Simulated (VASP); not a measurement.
A run of VASP 6.6.1 is set up as follows.

The input INCAR:

```
SYSTEM = GaSb
  ALGO = Normal
  DIPOL = 0.5 0.5 0.390
  EDIFF = 1E-6
  ENCUT = 400
  GGA = PE
  GGA_COMPAT = .False.
  IDIPOL = 3
  ISIF = 2
  ISMEAR = 0
  IVDW = 12
  LASPH = .True.
  LCHARG = .False.
  LDIPOL = .True.
  LREAL = .False.
  LWAVE = .False.
  NBANDS = 26
  NELM = 120
  NELMDL = -8
  PREC = Accurate
  SIGMA = 0.05
```

File KPOINTS:

```
k-points
0
Gamma
  6 6 1
  0 0 0
```

File POSCAR:

```
GaSb
1.0
    4.3491655765      0.0000000000      0.0000000000
   -2.1745827882      3.7664878745      0.0000000000
    0.0000000000      0.0000000000     18.9102903910
Ga Sb
2 2
Direct
    0.3333333333      0.6666666667      0.2752546411
    0.4444444444      1.1111111111      0.5425770932
    0.6666666667      0.3333333333      0.2379656741
    0.7777777778      0.7777777778      0.5052881261
```

Potentials or basis: VASP PAW PBE potentials, release 64 (Ga_d, Sb).

Run with:

```bash
$ cat potpaw_PBE.64/Ga_d/POTCAR potpaw_PBE.64/Sb/POTCAR > POTCAR
$ mpirun -np 1 vasp_std > vasp.out
```

(1) Estimate the largest force.

(2) Estimate the band gap on the k mesh.

(3) Predict the dispersion energy per atom.

## Answers

(1) 0.121 eV/Å.

(2) 0.43 eV.

(3) -0.176 eV.

Caveat: the cell differs from its parent crystal (layers slid over each other); semilocal functionals underestimate gaps, and a narrow one can read as zero; spin-orbit coupling is left out, which moves the levels of the heavy elements.

The PBE+D3(BJ) single point behind this (4 atoms in its input) took 2.5 min (wall time) on one MPI rank of Intel Xeon Platinum 8488C (Sapphire Rapids). The host was shared, so the time is rough.
